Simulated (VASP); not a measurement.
Wanted: the native input for a VASP 6.6.1 run.

```yaml
Task: relaxation of cell and atoms
Functional: PBEsol
Dispersion: D3(BJ)
Potentials_or_basis: VASP PAW PBE potentials, release 64 (Mg)
Cutoff: 600 eV
k_mesh: 20 × 20 × 20
Occupations: gaussian, width 0.1 eV
Spin: no spin polarisation
Target_pressure: 12 GPa
Dipole_correction: no
Further_INCAR_settings: ALGO = Normal; EDIFF = 1e-07; IBRION = 2; EDIFFG = -0.004; NSW = 70; ISIF = 3
```

The structure of Mg lies in POSCAR:

```
Mg
1.0
   -1.5466435808      1.5466435808      1.5466435808
    1.5466435808     -1.5466435808      1.5466435808
    1.5466435808      1.5466435808     -1.5466435808
Mg
1
Direct
    0.0000000000      0.0000000000      0.0000000000
```

This isn't the form of Mg at room conditions, which is hcp.

These files were run (other wordings do the same):

INCAR

```
PREC = Accurate ; ENCUT = 600
EDIFF = 1E-7 ; ISMEAR = 0
SIGMA = 0.1 ; LREAL = False
LASPH = True ; NELM = 120
ALGO = Normal ; ISIF = 3
LWAVE = False ; LCHARG = False
GGA = PS ; IVDW = 12
IBRION = 2 ; NSW = 70
EDIFFG = -0.004 ; PSTRESS = 120.0
GGA_COMPAT = False ; NELMIN = 4
```

KPOINTS

```
Automatic mesh
0
Gamma
  20 20 20
```

Potentials or basis: VASP PAW PBE potentials, release 64 (Mg).

Launch:

```console
$ cat potpaw_PBE.64/Mg/POTCAR > POTCAR
$ mpirun -np 1 vasp_std > vasp.out
```

Results of the run:

| Quantity | Value |
| --- | --- |
| Relaxed volume | 17.47 Å³/atom |
| Relaxed cell | a = 2.831 Å, b = 2.831 Å, c = 2.831 Å, α = 109.47°, β = 109.47°, γ = 109.47° |
| Space group after relaxing (to 0.1 Å) | Im-3m (No. 229) |
| Energy change on relaxing (the run minimises the enthalpy) | -337.3 meV/atom |
| Ionic steps | 6 |
| Pressure after relaxing | 12.0 GPa |
| Band gap on the k mesh | zero (bands 1 and 2 overlap by 4.92 eV) |
| Dispersion energy per atom | -0.347 eV |

Caveat: the cell is relaxed towards a set pressure, so the run minimises the enthalpy, not the energy; the volume moved by over 15 % at a fixed basis, so the end points are rough; the PAW data sets were made with another functional, which shifts forces and pressure a little.

It took 57 s on 1 thread of Intel Xeon 8481C, on a shared host, peak memory 0.18 GiB.
